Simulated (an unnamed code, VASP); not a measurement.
## CdTe in VASP and in the unnamed code

INCAR

```
SYSTEM = CdTe
PREC = Accurate ; ENCUT = 400
EDIFF = 1E-8 ; ISMEAR = -1
SIGMA = 0.05 ; LREAL = .FALSE.
LASPH = .TRUE. ; NELM = 120
ALGO = Normal ; ISIF = 2
LWAVE = .FALSE. ; LCHARG = .FALSE.
GGA = PS ; LEFG = .TRUE.
NBANDS = 26 ; GGA_COMPAT = .FALSE.
```

File KPOINTS:

```
Automatic mesh
0
G
  9 9 6
  0 0 0
```

POSCAR

```
CdTe
1.0
    3.0959439100     -3.1255550900      0.0000000000
    3.0959439100      3.1255550900      0.0000000000
    0.0000000000      0.0000000000      6.0906520000
Cd Te
2 2
Direct
    0.2770300000      0.7229700000      0.7500000000
    0.7229700000      0.2770300000      0.2500000000
    0.7661370000      0.2338630000      0.7500000000
    0.2338630000      0.7661370000      0.2500000000
```

Input for the unnamed code:

```yaml
crystal:
  lattice:
    - [3.09594391, -3.12555509, 0.0]
    - [3.09594391, 3.12555509, 0.0]
    - [0.0, 0.0, 6.090652]
  atoms:
    - { symbol: Cd, position: [0.27703, 0.72297, 0.75] }
    - { symbol: Cd, position: [0.72297, 0.27703, 0.25] }
    - { symbol: Te, position: [0.766137, 0.233863, 0.75] }
    - { symbol: Te, position: [0.233863, 0.766137, 0.25] }
kpoints:
  mp_grid: { grid: [9, 9, 6] }
scf:
  occupations: { method: fermi_dirac, width: 0.05 }
hamiltonian:
  xc: pbesol
  pseudopotentials: { kind: paw }
output:
  forces: true
  stress: true
  eigenvalues: true
  efg: { contact_densities: true }
  write_density: true
  write_potential: true
  elf: true
  volumetric_format: npy
```

Change from the starting cell: equal xx and yy strain of +1 %, PAW files.

Alike in both runs: task electric field gradients; functional PBEsol; k mesh 9 × 9 × 6; occupations fermi-dirac, width 0.05 eV; no spin polarisation.

```csv
,VASP,unnamed code
version,VASP 6.6.1,unnamed code
potentials or method,"VASP PAW PBE potentials, release 64 (Cd, Te)","PAW with the unnamed code's default frozen-core files, scalar-relativistic"
plane-wave cutoff (eV),400,420
valence electrons in the cell,36,72
```

VASP gave:

- pressure (GPa): -4.1
- traceless stress, the component that is largest in VASP (GPa): 0.45
- rms of the force components (eV/Å): 0.030
- size of Vzz on the site where it differs most (V/Å²): 16.6

Q: Which values does the unnamed code return?

A: Pressure (GPa): -3.9; traceless stress, the component that is largest in VASP (GPa): 0.44; rms of the force components (eV/Å): 0.032; size of Vzz on the site where it differs most (V/Å²): 18.1.

VASP's potentials were made for PBE, not for PBEsol. Atom by atom the forces differ by 0.003 eV/Å (rms over components). VASP's potentials hold 36 valence electrons a cell and the unnamed code's 72, so a difference there can come from the potentials and not from the codes.

Neither program's run includes spin-orbit coupling.

Time and hardware:

- unnamed code: 18 s of wall time on 1 thread of an Intel Xeon 6975P-C (Granite Rapids), started by `dft run input.yaml --threads 1 --pin off --max-ram 6144MiB --backend cpu --events-out ev --progress --plain --runs-dir out`.

Each run was timed once on a host shared with other jobs, which can slow it. A time includes anything else that the run computed. The unnamed code was a development build.
